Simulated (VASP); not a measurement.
Here is a VASP 6.6.1 calculation.

File INCAR:

```
SYSTEM = SnO2
PREC     = Accurate       ! precision mode
ENCUT    = 600            ! plane-wave cutoff, eV
EDIFF    = 1E-6           ! SCF threshold, eV
ISMEAR   = 0              ! smearing method
SIGMA    = 0.01           ! smearing width, eV
LREAL    = .FALSE.        ! projectors in reciprocal space
LASPH    = .TRUE.         ! aspherical terms in the spheres
NELM     = 120            ! most SCF steps
ALGO     = Normal         ! electronic algorithm
ISIF     = 2              ! what is computed and relaxed
LWAVE    = .FALSE.        ! write WAVECAR
LCHARG   = .FALSE.        ! write CHGCAR
GGA      = PE             ! functional
NBANDS   = 20             ! bands
GGA_COMPAT= .FALSE.
```

Contents of KPOINTS:

```
Automatic mesh
0
G
  2 2 2
  0 0 0
```

POSCAR

```
SnO2
1.0
    0.0000000000      2.4366250000      2.4366250000
    2.4366250000      0.0000000000      2.4366250000
    2.4366250000      2.4366250000      0.0000000000
Sn O
1 2
Direct
    0.0000000000      0.0000000000      0.0000000000
    0.2650000000      0.2500000000      0.2400000000
    0.7500000000      0.7700000000      0.7450000000
```

Potentials or basis: VASP PAW PBE potentials, release 64 (Sn_d, O).

The run is started by

```bash
$ cat potpaw_PBE.64/Sn_d/POTCAR potpaw_PBE.64/O/POTCAR > POTCAR
$ mpirun -np 1 vasp_std > vasp.out
```

(1) Predict the band gap on the k mesh.

(2) Estimate the pressure.

(3) What does it give for the largest force?

Results:

(1) 1.64 eV (least direct gap 3.00 eV).

(2) 44.2 GPa.

(3) 0.752 eV/Å.

Caveat: the k points lie up to 1.12 Å⁻¹ apart; spin-orbit coupling is left out, which moves the levels of the heavy elements.

Cost: the PBE single point behind this (3 atoms in its input) took 13 s on one MPI rank of Intel Xeon 8259CL. The host was shared with other jobs.
